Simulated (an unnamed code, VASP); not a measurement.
AlRh: VASP beside the unnamed code

```
CELL_PARAMETERS angstrom
2.96000 0.00000 0.00000
0.00000 2.96000 0.00000
0.00000 0.00000 2.96000
ATOMIC_POSITIONS crystal
Rh 0.00000 0.00000 0.00000
Al 0.50000 0.50000 0.50000
```

Alike in both runs: task single point; functional LDA; k mesh 6 × 6 × 6; occupations gaussian, width 0.1 eV; no spin polarisation.

```csv
,VASP,unnamed code
version,VASP 6.6.1,unnamed code
potentials or method,"VASP PAW LDA potentials, release 64 (Rh_pv, Al), cutoff 500 eV","scalar-relativistic, plane waves, PAW"
valence electrons in the cell,18,20
```

|  | VASP | unnamed code | unnamed code less VASP |
| --- | --- | --- | --- |
| gap on the k mesh at the Fermi level (eV) | none | none | - |
| pressure (GPa) | -1.7 | -2.3 | -0.65 |

LDA's correlation is that of Perdew and Zunger in VASP and of Perdew and Wang (1992) in the unnamed code. A gap of «none» marks a metal or a gap that the smearing closes. VASP's potentials hold 18 valence electrons a cell and the unnamed code's 20, so a difference there can come from the potentials and not from the codes.

Time and hardware:

- unnamed code: 0.47 s of wall time on 4 threads of an Intel Xeon Platinum 8259CL (Skylake/Cascade Lake), started by `dft run input.yaml --threads 4 --pin off --max-ram 10240MiB --backend cpu --events-out ev --progress --plain --runs-dir out`.

Each time is that of a single run on a host shared with other jobs, which can slow it. A run may also have computed things that aren't shown. The unnamed code was a development build. These times show the scale of the cost.
